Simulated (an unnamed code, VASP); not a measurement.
## YSi2Ir2: VASP beside the unnamed code

```
Y Si Ir
1.0
     4.06727    0.00000    0.00000
     0.00000    4.06727    0.00000
     0.00000    0.00000    9.70176
Y Si Ir
2 4 4
Direct
  0.50000 0.00000 0.25372
  0.00000 0.50000 0.74628
  0.00000 0.00000 0.50000
  0.50000 0.50000 0.50000
  0.50000 0.00000 0.86886
  0.00000 0.50000 0.13114
  0.00000 0.00000 0.00000
  0.50000 0.50000 0.00000
  0.50000 0.00000 0.62845
  0.00000 0.50000 0.37155
```

Alike in both runs: functional LDA; k mesh 10 × 10 × 4; occupations gaussian, width 0.1 eV; no spin polarisation.

The unnamed code relaxed the structure, and its values are those at the end. VASP's run is a single point on that final structure, the one shown.

|  | VASP | unnamed code |
| --- | --- | --- |
| version | VASP 6.6.1 | unnamed code |
| potentials or method | VASP PAW LDA potentials, release 64 (Y_sv, Si, Ir) | scalar-relativistic, plane waves, PAW |
| plane-wave cutoff (eV) | 520 | 420 |
| valence electrons in the cell | 74 | 106 |

VASP gave:

| Property | Result |
| --- | --- |
| gap on the k mesh at the Fermi level (eV) | none |
| pressure (GPa) | 0.9 |
| rms of the force components (eV/Å) | 0.017 |

**Question.** What did the unnamed code give for the same quantities?

**Answer.** gap on the k mesh at the Fermi level (eV): none; pressure (GPa): 0.0; rms of the force components (eV/Å): 0.000.

LDA's correlation is that of Perdew and Zunger in VASP and of Perdew and Wang (1992) in the unnamed code. A gap of «none» marks a metal or a gap that the smearing closes. VASP's potentials hold 74 valence electrons a cell and the unnamed code's 106, so a difference there can come from the potentials and not from the codes.

Spin-orbit coupling is off throughout.

Run times:

|  | VASP | unnamed code |
| --- | --- | --- |
| wall time | not given | 181 s |
| run on | 1 core | 2 threads |
| processor | Intel Xeon Platinum 8375C (Ice Lake) | Arm Neoverse V1 |
| launch command | `mpirun -np 1 vasp_std > vasp.out` | `dft run input.yaml --threads 2 --pin off --max-ram 5120MiB --backend cpu --events-out ev --progress --plain --runs-dir out` |

Each time is that of a single run on a host shared with other jobs, which can slow it. The unnamed code's time covers its whole relaxation, of 7 steps. The unnamed code was a development build. These times show the scale of the cost.
